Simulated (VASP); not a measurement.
PaBr3: single point with PBE

PaBr3:

```
Pa Br
1.0
     6.05079    0.00000    0.00000
     0.00000    6.05079    0.00000
     0.00000    0.00000    6.05079
Pa Br
1 3
Direct
  0.00000 0.00000 0.00000
  0.50000 0.00000 0.00000
  0.00000 0.00000 0.50000
  0.00000 0.50000 0.00000
```

| Property | Result |
| --- | --- |
| Program | VASP 6.6.1 |
| Task | single point |
| Functional | PBE |
| Potentials or basis | VASP PAW PBE potentials, release 64 (Pa, Br) |
| Cutoff | 520 eV |
| k mesh | 4 × 4 × 4 |
| Occupations | gaussian, width 0.05 eV |
| Spin | collinear spin |
| Starting moments | [1.98, 0.0, 0.0, 0.0] μB |

```yaml
Pressure: -2.4 GPa
Band_gap_on_the_k_mesh: zero (filled and empty bands overlap)
Net_moment: 2.00 μB per cell
Site_moments: Pa +1.91; Br -0.02 μB
Valence_electrons_inside_the_program's_atomic_spheres: Pa 10.34; Br 4.88
```

Levels at points of the mesh, in eV from the Fermi level:
Spin up:
```tsv
k point	band 15	band 16	band 17	band 18	band 19	band 20	band 21	band 22
(0.00, 0.00, 0.00)	-3.96	-3.96	0.09	0.09	0.09	0.17	0.17	0.17
(0.50, 0.00, 0.00)	-3.99	-3.99	-0.01	-0.01	0.12	0.16	0.56	0.64
(0.50, 0.50, 0.00)	-4.11	-3.48	-0.12	-0.03	-0.03	0.49	0.49	0.58
(0.50, 0.50, 0.50)	-3.48	-3.48	-0.13	-0.13	-0.13	0.34	0.34	0.34
```
Spin down:
| k point | band 13 | band 14 | band 15 | band 16 | band 17 | band 18 | band 19 | band 20 |
| --- | --- | --- | --- | --- | --- | --- | --- | --- |
| (0.00, 0.00, 0.00) | -4.01 | -3.94 | -3.94 | -3.94 | 0.58 | 0.58 | 0.58 | 1.06 |
| (0.50, 0.00, 0.00) | -4.21 | -3.99 | -3.98 | -3.98 | 0.61 | 1.20 | 1.25 | 1.30 |
| (0.50, 0.50, 0.00) | -4.21 | -4.10 | -4.10 | -3.50 | 1.09 | 1.09 | 1.18 | 1.22 |
| (0.50, 0.50, 0.50) | -4.80 | -3.50 | -3.50 | -3.50 | 1.00 | 1.00 | 1.00 | 1.13 |

Wall time 4.1 min on 1 thread of Intel(R) Xeon(R) Platinum 8488C (Sapphire Rapids), with other jobs on the host, peak memory 0.46 GiB.

Caveat: spin-orbit coupling is left out, which moves the levels of the heavy elements.
